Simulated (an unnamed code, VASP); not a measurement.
# AlCuC4N4: VASP beside the unnamed code

```xyz
10
Lattice="5.8645 0.0000 0.0000 0.0000 5.8645 0.0000 0.0000 0.0000 5.8645" Properties=species:S:1:pos:R:3 pbc="T T T"
Al    0.0000    0.0000    0.0000
Cu    2.9322    2.9322    2.9322
C     1.1377    1.1377    1.1377
C     1.1377    4.7268    4.7268
C     4.7268    1.1377    4.7268
C     4.7268    4.7268    1.1377
N     1.8097    1.8097    1.8097
N     1.8097    4.0547    4.0547
N     4.0547    1.8097    4.0547
N     4.0547    4.0547    1.8097
```

Alike in both runs: functional PBE; k mesh 4 × 4 × 4; occupations gaussian, width 0.02 eV; no spin polarisation.

The unnamed code relaxed the structure, and its values are those at the end. VASP's run is a single point on that final structure, the one shown.

|  | VASP | unnamed code |
| --- | --- | --- |
| version | VASP 6.6.1 | unnamed code |
| potentials or method | VASP PAW PBE potentials, release 64 (Al, Cu_sv_GW, C, N) | scalar-relativistic, plane waves, PAW |
| plane-wave cutoff (eV) | 820 | 420 |
| valence electrons in the cell | 58 | 58 |

|  | VASP | unnamed code | unnamed code less VASP |
| --- | --- | --- | --- |
| gap on the k mesh at the Fermi level (eV) | 3.02 | 3.02 | +0.001 |
| least direct gap on the mesh (eV) | 3.09 | 3.09 | +0.003 |
| pressure (GPa) | 0.3 | 0.0 | -0.31 |
| rms of the force components (eV/Å) | 0.213 | 0.002 | -0.2117 |

One of these differences is far larger than is usual between the two programs; its cause wasn't traced. The functional is the same, so the differences come from potentials, cutoffs and numerics.

Noted on VASP's run: the standard files for N, O and F lose accuracy on very short bonds.

Time and hardware:

- unnamed code: 24 s of wall time on 1 thread of an Intel Xeon Platinum 8375C (Ice Lake), started by `dft run input.yaml --threads 1 --pin off --max-ram 2560MiB --backend cpu --events-out ev --progress --plain --runs-dir out`.

Each time is that of a single run on a host shared with other jobs, which can slow it. The unnamed code's time covers its whole relaxation, of 4 steps. The unnamed code was a development build.
